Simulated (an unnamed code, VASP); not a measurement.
## One calculation of Hg, two programs

```
CELL_PARAMETERS angstrom
3.45636 0.00000 0.00000
-1.72818 2.99329 0.00000
0.00000 0.00000 11.06165
ATOMIC_POSITIONS crystal
Hg 0.00000 0.00000 0.00000
Hg 0.00000 0.00000 0.50000
Hg 0.33333 0.66667 0.25000
Hg 0.66667 0.33333 0.75000
```

Alike in both runs: task single point; functional r2SCAN; k mesh 12 × 12 × 4; occupations fermi-dirac, width 0.1 eV; no spin polarisation.

```csv
,VASP,unnamed code
version,VASP 6.6.1,unnamed code
potentials or method,"VASP PAW PBE potentials, release 64 (Hg)","plane waves (500 eV) with PAW, scalar-relativistic"
plane-wave cutoff (eV),520,500
valence electrons in the cell,48,80
```

VASP gave:

```
pressure (GPa)                                                : -0.3
traceless stress, the component that is largest in VASP (GPa) : -0.09
```

Task: Estimate the unnamed code's values.

Result: Pressure (GPa): -0.4; traceless stress, the component that is largest in VASP (GPa): -0.10.

VASP's potentials were made for PBE, not for r2SCAN. With one functional, cell and mesh, what is left measures potentials, basis and numerics. VASP's potentials hold 48 valence electrons a cell and the unnamed code's 80, so a difference there can come from the potentials and not from the codes.

Spin-orbit coupling is off throughout.

How long it took:

- unnamed code: 45 s of wall time on 1 thread of an Intel Xeon Platinum 8259CL (Skylake/Cascade Lake), started by `dft run input.yaml --threads 1 --pin off --max-ram 3584MiB --backend cpu --events-out ev --progress --plain --runs-dir out`.

Each run was timed once on a shared host, so it is rough. A time includes anything else that the run computed. The unnamed code was a development build.
